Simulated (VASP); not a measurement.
# B2P5 (P-3m1) in VASP: notebook

Runs on B2P5. Level: PBE. Tasks: single point, relaxation of cell and atoms.

Program: VASP 6.6.1. These are calculated values, not measurements. Logs are shortened: lines on timing, memory, paths and dates and some standing lists are left out, and cuts for length are marked.

## Step 1: The cell of the first run

Symmetry: P-3m1, No. 164, trigonal system. Conventional cell: a = 3.267 Å, b = 3.267 Å, c = 22.784 Å, α = 90.00°, β = 90.00°, γ = 120.00°. B (site symmetry 3m) has 4 P at 1.96 to 1.99 Å within 2.6 Å. Within 2.6 Å of B (site symmetry 3m) lie 4 P at 1.97 to 1.99 Å. Within 3.0 Å of P (site symmetry 3m) lie 3 P at 2.25 Å. P (site symmetry 3m) has 3 P at 2.25 Å within 3.0 Å. P (site symmetry 3m) has 1 B at 1.96 Å and 3 P at 2.18 Å within 2.6 Å. P (site symmetry 3m) has 4 B at 1.97 to 1.99 Å within 2.6 Å. P (site symmetry 3m) has 3 B at 1.99 Å within 2.6 Å.

## Step 2: Single point, PBE

INCAR

```
SYSTEM = B2P5
PREC = Accurate ; ENCUT = 500
EDIFF = 1E-6 ; ISMEAR = 0
SIGMA = 0.1 ; LREAL = .FALSE.
LASPH = .TRUE. ; NELM = 120
ALGO = Normal ; ISIF = 2
LWAVE = .FALSE. ; LCHARG = .FALSE.
GGA = PE ; NBANDS = 44
GGA_COMPAT = .FALSE.
```

KPOINTS

```
Automatic mesh
0
G
  6 6 1
  0 0 0
```

POSCAR

```
B2P5
1.0
    3.2670373400      0.0000000000      0.0000000000
   -1.6335186700      2.8293373316      0.0000000000
    0.0000000000      0.0000000000     22.7838824896
B P
4 10
Direct
    0.3333333333      0.6666666667      0.1102564027
    0.0000000000      0.0000000000      0.2247753541
    0.6666666667      0.3333333333      0.8897435973
    0.0000000000      0.0000000000      0.7752246459
    0.0000000000      0.0000000000      0.3626804989
    0.3333333333      0.6666666667      0.4164731414
    0.0000000000      0.0000000000      0.6373195011
    0.6666666667      0.3333333333      0.5835268586
    0.3333333333      0.6666666667      0.0240791415
    0.0000000000      0.0000000000      0.1382837896
    0.6666666667      0.3333333333      0.2523730976
    0.6666666667      0.3333333333      0.9759208585
    0.0000000000      0.0000000000      0.8617162104
    0.3333333333      0.6666666667      0.7476269024
```

Potentials or basis: VASP PAW PBE potentials, release 64 (B, P).

On the command line:

```
$ cat potpaw_PBE.64/B/POTCAR potpaw_PBE.64/P/POTCAR > POTCAR
$ mpirun -np 1 vasp_std > vasp.out
```

OUTCAR:

```text
SYSTEM = B2P5
   PREC = Accurate
   ENCUT = 500
   EDIFF = 1E-6
   ISMEAR = 0
   LREAL = .FALSE.
   LASPH = .TRUE.
   NELM = 120
   ISIF = 2
   GGA = PE

 ion  position               nearest neighbor table
   1  0.333  0.667  0.110-   9 1.96  10 1.99  10 1.99  10 1.99
   2  0.000  0.000  0.225-  10 1.97  11 1.99  11 1.99  11 1.99
   3  0.667  0.333  0.890-  12 1.96  13 1.99  13 1.99  13 1.99
   4  0.000  0.000  0.775-  13 1.97  14 1.99  14 1.99  14 1.99
   5  0.000  0.000  0.363-   6 2.25   6 2.25   6 2.25
   6  0.333  0.667  0.416-   5 2.25   5 2.25   5 2.25
   7  0.000  0.000  0.637-   8 2.25   8 2.25   8 2.25
   8  0.667  0.333  0.584-   7 2.25   7 2.25   7 2.25
   9  0.333  0.667  0.024-   1 1.96  12 2.18  12 2.18  12 2.18
  10  0.000  0.000  0.138-   2 1.97   1 1.99   1 1.99   1 1.99
  11  0.667  0.333  0.252-   2 1.99   2 1.99   2 1.99
  12  0.667  0.333  0.976-   3 1.96   9 2.18   9 2.18   9 2.18
  13  0.000  0.000  0.862-   4 1.97   3 1.99   3 1.99   3 1.99
  14  0.333  0.667  0.748-   4 1.99   4 1.99   4 1.99

  LATTYP: Found a hexagonal cell.
 ALAT       =     3.2670373400
 C/A-ratio  =     6.9738665704

  Lattice vectors:

 A1 = (   3.2670373400,   0.0000000000,   0.0000000000)
 A2 = (  -1.6335186700,   2.8293373316,   0.0000000000)
 A3 = (   0.0000000000,   0.0000000000,  22.7838824896)

Analysis of symmetry for initial positions (statically):
=====================================================================
 Subroutine PRICEL returns:
 Original cell was already a primitive cell.

 Routine SETGRP: Setting up the symmetry group for a
 hexagonal supercell.

 Subroutine GETGRP returns: Found 12 space group operations
 (whereof 12 operations were pure point group operations)
 out of a pool of 24 trial point group operations.

The static configuration has the point symmetry D_3d.

Analysis of symmetry for dynamics (positions and initial velocities):
=====================================================================
 Subroutine PRICEL returns:
 Original cell was already a primitive cell.

 Routine SETGRP: Setting up the symmetry group for a
 hexagonal supercell.

 Subroutine GETGRP returns: Found 12 space group operations
 (whereof 12 operations were pure point group operations)
 out of a pool of 24 trial point group operations.

The dynamic configuration has the point symmetry D_3d.

 Subroutine INISYM returns: Found 12 space group operations
 (whereof 12 operations are pure point group operations),
 and found     1 'primitive' translations

----------------------------------------------------------------------------------------

                                     Primitive cell

  volume of cell :     210.6040

  direct lattice vectors                    reciprocal lattice vectors
     3.267037340  0.000000000  0.000000000     0.306087717  0.176719826  0.000000000
    -1.633518670  2.829337332  0.000000000     0.000000000  0.353439651  0.000000000
     0.000000000  0.000000000 22.783882490     0.000000000  0.000000000  0.043890676

  length of vectors
     3.267037340  3.267037340 22.783882490     0.353439651  0.353439651  0.043890676

  position of ions in fractional coordinates (direct lattice)
     0.333333333  0.666666667  0.110256403
     0.000000000  0.000000000  0.224775354
     0.666666667  0.333333333  0.889743597
     0.000000000  0.000000000  0.775224646
     0.000000000  0.000000000  0.362680499
     0.333333333  0.666666667  0.416473141
     0.000000000  0.000000000  0.637319501
     0.666666667  0.333333333  0.583526859
     0.333333333  0.666666667  0.024079142
     0.000000000  0.000000000  0.138283790
     0.666666667  0.333333333  0.252373098
     0.666666667  0.333333333  0.975920858
     0.000000000  0.000000000  0.861716210
     0.333333333  0.666666667  0.747626902

  ion indices of the primitive-cell ions
   primitive index   ion index
                 1           1
                 2           2
                 3           3
                 4           4
                 5           5
                 6           6
                 7           7
                 8           8
                 9           9
                10          10
                11          11
                12          12
                13          13
                14          14

----------------------------------------------------------------------------------------

 KPOINTS: Automatic mesh

Automatic generation of k-mesh.
 Grid dimensions read from file:
 generate k-points for:    6    6    1

 Generating k-lattice:

  Cartesian coordinates                     Fractional coordinates (reciprocal lattice)
     0.051014619  0.029453304  0.000000000     0.166666667  0.000000000  0.000000000
     0.000000000  0.058906609  0.000000000     0.000000000  0.166666667  0.000000000
     0.000000000  0.000000000  0.043890676     0.000000000  0.000000000  1.000000000

  Length of vectors
     0.058906609  0.058906609  0.043890676

  Shift w.r.t. Gamma in fractional coordinates (k-lattice)
     0.000000000  0.000000000  0.000000000

 Subroutine IBZKPT returns following result:
 ===========================================

 Found      7 irreducible k-points:

 Following reciprocal coordinates:
            Coordinates               Weight
  0.000000  0.000000  0.000000      1.000000
  0.166667 -0.000000  0.000000      6.000000
  0.333333 -0.000000  0.000000      6.000000
  0.500000 -0.000000  0.000000      3.000000
  0.166667  0.166667  0.000000      6.000000
  0.333333  0.166667  0.000000     12.000000
  0.333333  0.333333  0.000000      2.000000
   k-points           NKPTS =      7   k-points in BZ     NKDIM =      7   number of bands    NBANDS=     44
   number of dos      NEDOS =    301   number of ions     NIONS =     14
   total plane-waves  NPLWV =  96768
   dimension x,y,z NGX =    24 NGY =   24 NGZ =  168
   dimension x,y,z NGXF=    48 NGYF=   48 NGZF=  336
   ions per type =               4  10
   NGX,Y,Z   is equivalent  to a cutoff of  12.21, 12.21, 12.26 a.u.
   NGXF,Y,Z  is equivalent  to a cutoff of  24.43, 24.43, 24.52 a.u.
 SYSTEM =  B2P5
   PREC   = accura    normal or accurate (medium, high low for compatibility)
   ISTART =      0    job   : 0-new  1-cont  2-samecut
   ICHARG =      2    charge: 1-file 2-atom 10-const
   ISPIN  =      1    spin polarized calculation?
   LNONCOLLINEAR =      F non collinear calculations
   LSORBIT =      F    spin-orbit coupling
   LASPH  =      T    aspherical Exc in radial PAW
   ENCUT  =  500.0 eV  36.75 Ry    6.06 a.u.   5.96  5.96 41.54*2*pi/ulx,y,z
   NELM   =    120;   NELMIN=  2; NELMDL= -5     # of ELM steps
   EDIFF  = 0.1E-05   stopping-criterion for ELM
   LREAL  =      F    real-space projection
   EDIFFG = 0.1E-04   stopping-criterion for IOM
   NSW    =      0    number of steps for IOM
   IBRION =     -1    ionic relax: 0-MD 1-quasi-New 2-CG
   NFREE  =      0    steps in history (QN), initial steepest desc. (CG)
   ISIF   =      2    stress and relaxation
   ISYM   =      2    0-nonsym 1-usesym 2-fastsym
   POTIM  = 0.5000    time-step for ionic-motion
   TEBEG  =    0.0;   TEEND  =   0.0 temperature during run
   PSTRESS=    0.0 pullay stress
   NELECT =      62.0000    total number of electrons
   NUPDOWN=      -1.0000    fix difference up-down
   EMIN   =  10.00;   EMAX   =-10.00  energy-range for DOS
   EFERMI =   0.00;   METHOD = LEGACY
   ISMEAR =     0;   SIGMA  =   0.10  broadening in eV -4-tet -1-fermi 0-gaus
   EFERMI_NEDOS =   21; number of points for ismear=-14 and -15
   IALGO  =     38    algorithm
   IMIX   =      4    mixing-type and parameters
     AMIX     =   0.40;   BMIX     =  1.00
     AMIX_MAG =   1.60;   BMIX_MAG =  1.00
  volume/ion in A,a.u.               =      15.04       101.52
  Fermi-wavevector in a.u.,A,eV,Ry     =   1.089055  2.058016 16.137069  1.186041
  Thomas-Fermi vector in A             =   2.225250
   LORBIT       =      0    0 simple, 1 ext, 2 COOP (PROOUT), +10 PAW based schemes
   GGA     = PE    functional components
   LHFCALC =     F    Hartree Fock is set to
   AEXX    =    0.0000 exact exchange contribution
   IVDW    =     0    specifies the selected vdW correction
   LEPSILON=     F    determine dielectric tensor
   LRPA    =     F    only Hartree local field effects (RPA)
 non-spin polarized calculation
 Gauss-broadening in eV      SIGMA  =   0.10
  energy-cutoff  :      500.00
  volume of cell :      210.60
 maximum number of plane-waves:      5424
 NGX is ok and might be reduce to    24

 number of electron      61.9999987 magnetization

 Free energy of the ion-electron system (eV)
  ---------------------------------------------------
  ext. energy  EPLUGINS =         0.00000000
  ---------------------------------------------------
  free energy    TOTEN  =       -81.09473947 eV

  energy without entropy =      -81.06082815  energy(sigma->0) =      -81.07778381

 E-fermi :   6.9555     XC(G=0): -10.2323

 val. band max:        6.9160380702   @ k =   0.1667   0.1667   0.0000
 cond. band min:       7.0052321567   @ k =   0.1667  -0.0000   0.0000
 fundamental gap:      0.0891940866
 Fermi energy:         6.9554697147

 k-point     1 :       0.0000    0.0000    0.0000
  band No.  band energies     occupation
      1     -10.6535      2.00000
      2      -8.4274      2.00000
      3      -8.3926      2.00000
      4      -8.2731      2.00000
      5      -7.9613      2.00000
      6      -6.3365      2.00000
[... 35 lines left out ...]
     42       9.8806      0.00000
     43      10.1762      0.00000
[... 234 lines left out ...]
      2      -6.2350      2.00000
      3      -4.8247      2.00000
      4      -4.7803      2.00000
      5      -3.8671      2.00000
      6      -3.8600      2.00000
[... 35 lines left out ...]
     42      11.9395      0.00000
     43      11.9395      0.00000
 [bands above 43 left out]

------------------------ aborting loop because EDIFF is reached ----------------------------------------

  FORCE on cell =-STRESS in cart. coord.  units (eV):
  Direction    XX          YY          ZZ          XY          YZ          ZX
  --------------------------------------------------------------------------------------
  -------------------------------------------------------------------------------------
  Total        0.0758116      0.0758116     -0.5304081      0.0000000      0.0000000      0.0000000
  in kB        0.5767395      0.5767395     -4.0350985      0.0000000      0.0000000      0.0000000
  external PRESSURE =      -0.9605398 kB  Pullay stress =       0.0000000 kB

 VOLUME and BASIS-vectors are now :
 -----------------------------------------------------------------------------
  energy-cutoff  :      500.00
  volume of cell :      210.60
      direct lattice vectors                 reciprocal lattice vectors
     3.267037340  0.000000000  0.000000000     0.306087717  0.176719826  0.000000000
    -1.633518670  2.829337332  0.000000000     0.000000000  0.353439651  0.000000000
     0.000000000  0.000000000 22.783882490     0.000000000  0.000000000  0.043890676

 POSITION                                       TOTAL-FORCE (eV/Angst)
 -----------------------------------------------------------------------------------
     -0.00000      1.88622      2.51207         0.000000     -0.000000     -0.016050
      0.00000      0.00000      5.12126         0.000000     -0.000000     -0.011639
      1.63352      0.94311     20.27181        -0.000000      0.000000      0.016050
      0.00000      0.00000     17.66263        -0.000000      0.000000      0.011639
      0.00000      0.00000      8.26327        -0.000000      0.000000      0.103733
     -0.00000      1.88622      9.48888        -0.000000     -0.000000     -0.088585
      0.00000      0.00000     14.52061         0.000000     -0.000000     -0.103733
      1.63352      0.94311     13.29501         0.000000      0.000000      0.088585
     -0.00000      1.88622      0.54862        -0.000000     -0.000000     -0.050134
      0.00000      0.00000      3.15064        -0.000000     -0.000000      0.017880
      1.63352      0.94311      5.75004         0.000000      0.000000     -0.032137
      1.63352      0.94311     22.23527         0.000000      0.000000      0.050134
      0.00000      0.00000     19.63324        -0.000000      0.000000     -0.017880
     -0.00000      1.88622     17.03384         0.000000      0.000000      0.032137
 -----------------------------------------------------------------------------------
    total drift:                               -0.000000      0.000000     -0.000000

  FREE ENERGIE OF THE ION-ELECTRON SYSTEM (eV)
  ---------------------------------------------------
  free  energy   TOTEN  =       -81.0947394694 eV

  energy  without entropy=      -81.0608281533  energy(sigma->0) =      -81.07778381
```

Wall time 85 s (1 thread of Intel Xeon (Emerald Rapids), shared host); peak memory 0.3 GiB.

What came out:

```yaml
Free_energy: -81.0947 eV
Pressure: -0.1 GPa
Largest_force: 0.104 eV/Å
Band_gap_on_the_k_mesh: zero (bands 31 and 32 overlap by 2.04 eV)
```

Forces in eV/Å, atoms in the order of the input:
```
B    0.000  0.000 -0.016
B    0.000  0.000 -0.012
B    0.000  0.000  0.016
B    0.000  0.000  0.012
P    0.000  0.000  0.104
P    0.000  0.000 -0.089
P    0.000  0.000 -0.104
P    0.000  0.000  0.089
P    0.000  0.000 -0.050
P    0.000  0.000  0.018
P    0.000  0.000 -0.032
P    0.000  0.000  0.050
P    0.000  0.000 -0.018
P    0.000  0.000  0.032
```

Stress tensor (GPa, compression positive):
```
 0.06  0.00  0.00
 0.00  0.06  0.00
 0.00  0.00 -0.40
```

Caveat: the k points lie up to 0.37 Å⁻¹ apart, too coarse for converged energies and pressures of a metal; this functional lacks dispersion, which binds layers or chains, so the pressure and a relaxed spacing across them are unreliable.

## Step 3: Single point, PBE

This run uses another cell than the first one, of 15.29 Å³/atom.

INCAR

```
SYSTEM = B2P5
PREC = Accurate ; ENCUT = 500
EDIFF = 1E-6 ; ISMEAR = 0
SIGMA = 0.1 ; LREAL = .False.
LASPH = .True. ; NELM = 120
ALGO = Normal ; ISIF = 2
LWAVE = .False. ; LCHARG = .False.
GGA = PE ; NBANDS = 44
GGA_COMPAT = .False.
```

KPOINTS

```
regular mesh
0
Gamma
  6 6 1
  0 0 0
```

POSCAR

```
B2P5
1.0
    3.2945019986      0.0000000000      0.0000000000
   -1.6472509993      2.8531224236      0.0000000000
    0.0000000000      0.0000000000     22.7683866089
B P
4 10
Direct
    0.0000000000      0.0000000000      0.1836731143
    0.3333333333      0.6666666667      0.4056345813
    0.0000000000      0.0000000000      0.8163268857
    0.6666666667      0.3333333333      0.5943654187
    0.0000000000      0.0000000000      0.2702355465
    0.6666666667      0.3333333333      0.1579691537
    0.6666666667      0.3333333333      0.4308153647
    0.3333333333      0.6666666667      0.3189522979
    0.0000000000      0.0000000000      0.7297644535
    0.3333333333      0.6666666667      0.8420308463
    0.3333333333      0.6666666667      0.5691846353
    0.6666666667      0.3333333333      0.6810477021
    0.3333333333      0.6666666667      0.0269893513
    0.6666666667      0.3333333333      0.9730106487
```

Potentials or basis: VASP PAW PBE potentials, release 64 (B, P).

On the command line:

```
$ cat potpaw_PBE.64/B/POTCAR potpaw_PBE.64/P/POTCAR > POTCAR
$ mpirun -np 1 vasp_std > vasp.out
```

OUTCAR:

```text
SYSTEM = B2P5
   PREC = Accurate
   ENCUT = 500
   EDIFF = 1E-6
   ISMEAR = 0
   LREAL = .False.
   LASPH = .True.
   NELM = 120
   ISIF = 2
   GGA = PE

 ion  position               nearest neighbor table
   1  0.000  0.000  0.184-   5 1.97   6 1.99   6 1.99   6 1.99
   2  0.333  0.667  0.406-   8 1.97   7 1.99   7 1.99   7 1.99
   3  0.000  0.000  0.816-   9 1.97  10 1.99  10 1.99  10 1.99
   4  0.667  0.333  0.594-  12 1.97  11 1.99  11 1.99  11 1.99
   5  0.000  0.000  0.270-   1 1.97   8 2.20   8 2.20   8 2.20
   6  0.667  0.333  0.158-   1 1.99   1 1.99   1 1.99
   7  0.667  0.333  0.431-   2 1.99   2 1.99   2 1.99
[... 542 lines left out ...]
      direct lattice vectors                 reciprocal lattice vectors
     3.294501999  0.000000000  0.000000000     0.303536013  0.175246599  0.000000000
    -1.647250999  2.853122424  0.000000000     0.000000000  0.350493197  0.000000000
     0.000000000  0.000000000 22.768386609     0.000000000  0.000000000  0.043920547

 POSITION                                       TOTAL-FORCE (eV/Angst)
 -----------------------------------------------------------------------------------
      0.00000      0.00000      4.18194         0.000000      0.000000      0.000931
     -0.00000      1.90208      9.23564        -0.000000     -0.000000     -0.033088
      0.00000      0.00000     18.58645        -0.000000      0.000000     -0.000931
      1.64725      0.95104     13.53274         0.000000      0.000000      0.033088
      0.00000      0.00000      6.15283         0.000000      0.000000      0.027408
      1.64725      0.95104      3.59670         0.000000     -0.000000      0.007986
      1.64725      0.95104      9.80897        -0.000000      0.000000     -0.003492
     -0.00000      1.90208      7.26203        -0.000000     -0.000000     -0.006097
      0.00000      0.00000     16.61556        -0.000000      0.000000     -0.027408
     -0.00000      1.90208     19.17168        -0.000000      0.000000     -0.007986
     -0.00000      1.90208     12.95942        -0.000000     -0.000000      0.003492
      1.64725      0.95104     15.50636         0.000000      0.000000      0.006097
     -0.00000      1.90208      0.61450        -0.000000      0.000000     -0.080223
      1.64725      0.95104     22.15388         0.000000     -0.000000      0.080223
 -----------------------------------------------------------------------------------
    total drift:                               -0.000000     -0.000000      0.000000

  FREE ENERGIE OF THE ION-ELECTRON SYSTEM (eV)
  ---------------------------------------------------
  free  energy   TOTEN  =       -79.9469715169 eV

  energy  without entropy=      -79.9363930501  energy(sigma->0) =      -79.94168228
```

Run time: 2 min. Hardware: 1 thread of Intel Xeon 8481C, shared host; peak memory 0.3 GiB.

Results:

| Item | Value |
| --- | --- |
| Free energy | -79.9470 eV |
| Pressure | -0.3 GPa |
| Largest force | 0.080 eV/Å |
| Band gap on the k mesh | zero (bands 31 and 32 overlap by 0.94 eV) |

Forces in eV/Å, atoms in the order of the input:
```
B    0.000  0.000  0.001
B    0.000  0.000 -0.033
B    0.000  0.000 -0.001
B    0.000  0.000  0.033
P    0.000  0.000  0.027
P    0.000  0.000  0.008
P    0.000  0.000 -0.003
P    0.000  0.000 -0.006
P    0.000  0.000 -0.027
P    0.000  0.000 -0.008
P    0.000  0.000  0.003
P    0.000  0.000  0.006
P    0.000  0.000 -0.080
P    0.000  0.000  0.080
```

Caveat: the k points lie up to 0.37 Å⁻¹ apart, too coarse for converged energies and pressures of a metal; this functional lacks dispersion, which binds layers or chains, so the pressure and a relaxed spacing across them are unreliable.

(Part 1 of 2 ends here.)

The gap in the log of VASP goes by the Fermi energy; the results here count the filled bands.